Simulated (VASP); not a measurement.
# Ho3N (P6/mmm) in VASP: further runs, part 2 of 2

VASP 6.6.1. The steps go on from the part before.

## 5. Single point, PBE

This run uses another cell than the first one, of 23.51 Å³/atom.

INCAR

```
ALGO = Normal
EDIFF = 1E-6
ENCUT = 600
GGA = PE
GGA_COMPAT = False
ISIF = 2
ISMEAR = 0
LASPH = True
LCHARG = False
LMAXMIX = 6
LREAL = False
LWAVE = False
NBANDS = 24
NELM = 200
PREC = Accurate
SIGMA = 0.2
```

KPOINTS

```
k-points
0
Gamma
  5 5 5
```

POSCAR

```
Ho3N
1.0
    5.9023044435      0.0000000034      0.0000000000
   -2.9511522247      5.1115455872      0.0000000000
    0.0000000000      0.0000000000      3.1165395322
Ho N
3 1
Direct
    0.5000000000      0.0000000000      0.5000000000
    0.0000000000      0.5000000000      0.5000000000
    0.5000000000      0.5000000000      0.5000000000
    0.0000000000      0.0000000000      0.0000000000
```

Potentials or basis: VASP PAW PBE potentials, release 64 (Ho_3, N), 4f in core.

Command:

```sh
$ cat potpaw_PBE.64/Ho_3/POTCAR potpaw_PBE.64/N/POTCAR > POTCAR
$ mpirun -np 1 vasp_std > vasp.out
```

OUTCAR:

```text
EDIFF = 1E-6
   ENCUT = 600
   GGA = PE
   ISIF = 2
   ISMEAR = 0
   LASPH = True
   LREAL = False
   NELM = 200
   PREC = Accurate

 ion  position               nearest neighbor table
   1  0.500  0.000  0.500-   2 2.95   2 2.95   3 2.95   3 2.95
   2  0.000  0.500  0.500-   1 2.95   1 2.95   3 2.95   3 2.95
   3  0.500  0.500  0.500-   1 2.95   1 2.95   2 2.95   2 2.95
   4  0.000  0.000  0.000-

  LATTYP: Found a hexagonal cell.
 ALAT       =     5.9023044435
 C/A-ratio  =     0.5280208031

  Lattice vectors:

 A1 = (   5.9023044435,   0.0000000034,   0.0000000000)
 A2 = (  -2.9511522247,   5.1115455872,   0.0000000000)
 A3 = (   0.0000000000,   0.0000000000,   3.1165395322)

Analysis of symmetry for initial positions (statically):
=====================================================================
 Subroutine PRICEL returns:
 Original cell was already a primitive cell.

 Routine SETGRP: Setting up the symmetry group for a
 hexagonal supercell.

 Subroutine GETGRP returns: Found 24 space group operations
 (whereof 24 operations were pure point group operations)
 out of a pool of 24 trial point group operations.

The static configuration has the point symmetry D_6h.

Analysis of symmetry for dynamics (positions and initial velocities):
=====================================================================
 Subroutine PRICEL returns:
 Original cell was already a primitive cell.

 Routine SETGRP: Setting up the symmetry group for a
 hexagonal supercell.

 Subroutine GETGRP returns: Found 24 space group operations
 (whereof 24 operations were pure point group operations)
 out of a pool of 24 trial point group operations.

The dynamic configuration has the point symmetry D_6h.

 Subroutine INISYM returns: Found 24 space group operations
[... 106 lines left out ...]
   ISMEAR =     0;   SIGMA  =   0.20  broadening in eV -4-tet -1-fermi 0-gaus
   EFERMI_NEDOS =   21; number of points for ismear=-14 and -15
   IALGO  =     38    algorithm
   IMIX   =      4    mixing-type and parameters
     AMIX     =   0.40;   BMIX     =  1.00
     AMIX_MAG =   1.60;   BMIX_MAG =  1.00
  volume/ion in A,a.u.               =      23.51       158.63
  Fermi-wavevector in a.u.,A,eV,Ry     =   1.142991  2.159939 17.775026  1.306428
  Thomas-Fermi vector in A             =   2.279687
   LORBIT       =      0    0 simple, 1 ext, 2 COOP (PROOUT), +10 PAW based schemes
   GGA     = PE    functional components
   LHFCALC =     F    Hartree Fock is set to
   AEXX    =    0.0000 exact exchange contribution
   IVDW    =     0    specifies the selected vdW correction
   LEPSILON=     F    determine dielectric tensor
   LRPA    =     F    only Hartree local field effects (RPA)
 non-spin polarized calculation
 Gauss-broadening in eV      SIGMA  =   0.20
  energy-cutoff  :      600.00
  volume of cell :       94.03
 maximum number of plane-waves:      3163
 NGX is ok and might be reduce to    48
   NGX = 23   NGY = 23   NGZ = 13

 number of electron      31.9999999 magnetization

 Free energy of the ion-electron system (eV)
  ---------------------------------------------------
  ext. energy  EPLUGINS =         0.00000000
  ---------------------------------------------------
  free energy    TOTEN  =       -16.85929625 eV

  energy without entropy =      -16.73144970  energy(sigma->0) =      -16.79537297

 E-fermi :   3.2466     XC(G=0): -10.2519

 val. band max:        3.2337988307   @ k =   0.2000   0.2000   0.0000
 cond. band min:       3.2468119558   @ k =   0.2000   0.2000   0.2000
 fundamental gap:      0.0130131251
 Fermi energy:         3.2465776102

 k-point     1 :       0.0000    0.0000    0.0000
  band No.  band energies     occupation
      1     -22.0315      2.00000
      2     -21.3831      2.00000
      3     -21.3831      2.00000
      4     -20.3893      2.00000
      5     -20.3700      2.00000
      6     -20.1498      2.00000
[... 394 lines left out ...]
     23       5.8077      0.00000
     24       6.9253      0.00000

------------------------ aborting loop because EDIFF is reached ----------------------------------------

  FORCE on cell =-STRESS in cart. coord.  units (eV):
  Direction    XX          YY          ZZ          XY          YZ          ZX
  --------------------------------------------------------------------------------------
  -------------------------------------------------------------------------------------
  Total        0.2462753      0.2462753      0.2678083     -0.0000000      0.0000000     -0.0000000
  in kB        4.1964787      4.1964787      4.5633949     -0.0000000      0.0000000     -0.0000000
  external PRESSURE =       4.3187841 kB  Pullay stress =       0.0000000 kB

 VOLUME and BASIS-vectors are now :
 -----------------------------------------------------------------------------
  energy-cutoff  :      600.00
  volume of cell :       94.03
      direct lattice vectors                 reciprocal lattice vectors
     5.902304444  0.000000003  0.000000000     0.169425351  0.097817772  0.000000000
    -2.951152225  5.111545587  0.000000000    -0.000000000  0.195635544  0.000000000
     0.000000000  0.000000000  3.116539532     0.000000000  0.000000000  0.320868704

 POSITION                                       TOTAL-FORCE (eV/Angst)
 -----------------------------------------------------------------------------------
      2.95115      0.00000      1.55827         0.000000      0.000000      0.000000
     -1.47558      2.55577      1.55827         0.000000      0.000000      0.000000
      1.47558      2.55577      1.55827        -0.000000      0.000000      0.000000
      0.00000      0.00000      0.00000         0.000000      0.000000      0.000000
 -----------------------------------------------------------------------------------
    total drift:                               -0.000000      0.000000     -0.000000

  FREE ENERGIE OF THE ION-ELECTRON SYSTEM (eV)
  ---------------------------------------------------
  free  energy   TOTEN  =       -16.8592962468 eV

  energy  without entropy=      -16.7314496958  energy(sigma->0) =      -16.79537297
```

OSZICAR:

```text
N       E                     dE             d eps       ncg     rms          rms(c)
DAV:   1     0.257447127050E+03    0.25745E+03   -0.13618E+04   792   0.141E+03
DAV:   2     0.810521609251E+01   -0.24934E+03   -0.24057E+03  1072   0.620E+02
DAV:   3    -0.152446124726E+02   -0.23350E+02   -0.20774E+02  1232   0.139E+02
DAV:   4    -0.176291996652E+02   -0.23846E+01   -0.21352E+01  1280   0.308E+01
DAV:   5    -0.177244395930E+02   -0.95240E-01   -0.94288E-01  1232   0.783E+00    0.259E+01
DAV:   6    -0.194504139192E+02   -0.17260E+01   -0.19517E+01  1168   0.142E+01    0.235E+01
DAV:   7    -0.168350608632E+02    0.26154E+01   -0.58510E+00  1152   0.866E+00    0.131E+01
DAV:   8    -0.169300152287E+02   -0.94954E-01   -0.10770E+00  1104   0.637E+00    0.284E+00
DAV:   9    -0.168643528043E+02    0.65662E-01   -0.40256E-01  1192   0.256E+00    0.101E+00
DAV:  10    -0.168607428730E+02    0.36099E-02   -0.16240E-02  1200   0.743E-01    0.585E-01
DAV:  11    -0.168594050745E+02    0.13378E-02   -0.64668E-03  1288   0.409E-01    0.186E-01
DAV:  12    -0.168593082935E+02    0.96781E-04   -0.68836E-04  1240   0.156E-01    0.583E-02
DAV:  13    -0.168592967189E+02    0.11575E-04   -0.80166E-05  1208   0.592E-02    0.151E-02
DAV:  14    -0.168592962468E+02    0.47209E-06   -0.54768E-06   992   0.191E-02
   1 F= -.16859296E+02 E0= -.16795373E+02  d E =-.127847E+00
```

Wall time 48 s (1 thread of Intel Xeon Platinum 8259CL at 2.50GHz (Skylake/Cascade Lake), shared host); peak memory 0.25 GiB.

What came out:

* Free energy: -16.8593 eV
* Pressure: 0.4 GPa
* Band gap on the k mesh: zero (bands 16 and 17 overlap by 1.00 eV)

Caveat: the k points lie up to 0.40 Å⁻¹ apart, too coarse for converged energies and pressures of a metal; spin-orbit coupling is left out, which moves the levels of the heavy elements; the 4f electrons are frozen in the core, so they carry no moment and show no levels; the run has no spin polarisation. Spin polarisation is off, so any magnetic state and its effect on volume and gap are missing.

## 6. Overview

```csv
cell,k mesh,gap on the mesh (eV),pressure (GPa)
"a = 5.666, b = 5.666, c = 3.504 Å, angles 90.0, 90.0, 120.0°, 4 atoms, atomic positions A",4 × 4 × 5,none,0.6
"a = 5.864, b = 5.864, c = 3.128 Å, angles 90.0, 90.0, 120.0°, 4 atoms, atomic positions B",5 × 5 × 5,none,0.8
"a = 4.932, b = 4.932, c = 4.401 Å, angles 90.0, 90.0, 120.0°, 4 atoms, atomic positions C",5 × 5 × 4,none,1.2
"a = 5.902, b = 5.902, c = 3.117 Å, angles 90.0, 90.0, 120.0°, 4 atoms, atomic positions B",5 × 5 × 5,none,0.4
```

Alike in all rows: task single point; level PBE; potentials or basis VASP PAW PBE potentials, release 64 (Ho_3, N), 4f in core; no spin polarisation; cutoff (eV) 600; smearing gaussian 0.2 eV.

Caveats: some runs use coarse meshes; spin-orbit coupling is left out, which moves the levels of the heavy elements; the 4f electrons are frozen in the core, so they carry no moment and show no levels; the run has no spin polarisation.

Total energies depend on the potentials used, so only differences within one code and one set of settings carry meaning.
